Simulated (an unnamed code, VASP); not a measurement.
Zn in VASP and in the unnamed code

Contents of INCAR:

```
PREC = Accurate ; ENCUT = 520
EDIFF = 1E-6 ; ISMEAR = -1
SIGMA = 0.1 ; LREAL = False
LASPH = True ; NELM = 80
ALGO = Normal ; ISIF = 2
LWAVE = False ; LCHARG = False
NBANDS = 12
```

File KPOINTS:

```
Automatic mesh
0
Gamma
  14 14 14
```

POSCAR

```
Zn
1.0
    2.6197080062      0.0000000000      0.0000000000
    0.0000000000      2.6197080062      0.0000000000
    0.0000000000      0.0000000000      2.6197080062
Zn
1
Direct
    0.0000000000      0.0000000000      0.0000000000
```

Input for the unnamed code:

```yaml
crystal:
  lattice:
    - [2.6197080062, 0.0, 0.0]
    - [0.0, 2.6197080062, 0.0]
    - [0.0, 0.0, 2.6197080062]
  atoms:
    - { symbol: Zn, position: [0.0, 0.0, 0.0] }
hamiltonian:
  xc: lda
  pseudopotentials:
    kind: paw
    paw:
      Zn: "pseudopotentials/Zn.paw"
basis:
  ecutwfc: 420
  fft_grid_basis: typed
kpoints:
  mp_grid: { grid: [14, 14, 14], shift: [0, 0, 0] }
magnetization:
  spin_polarized: false
scf:
  occupations: { method: fermi_dirac, width: 0.1 }
  lower_state_search: "off"
output:
  stress: true
```

Alike in both runs: task single point; functional LDA; k mesh 14 × 14 × 14; occupations fermi-dirac, width 0.1 eV; no spin polarisation.

```csv
,VASP,unnamed code
version,VASP 6.6.1,unnamed code
potentials or method,"VASP PAW LDA potentials, release 64 (Zn), cutoff 520 eV","plane waves (420 eV) with PAW, scalar-relativistic"
valence electrons in the cell,12,12
```

```csv
,VASP,unnamed code,unnamed code less VASP
pressure (GPa),-5.5,-5.9,-0.40
```

LDA's correlation is that of Perdew and Zunger in VASP and of Perdew and Wang (1992) in the unnamed code.

Time and hardware:

|  | VASP | unnamed code |
| --- | --- | --- |
| wall time | not given | 0.82 s |
| run on | 1 core | 2 threads |
| processor | Intel Xeon Platinum 8488C (Sapphire Rapids) | Intel Xeon Platinum 8375C (Ice Lake) |
| launch command | `mpirun -np 1 vasp_std > vasp.out` | not recorded |

Each run was timed once on a host shared with other jobs, which can slow it. A time includes anything else that the run computed. The unnamed code was a development build.
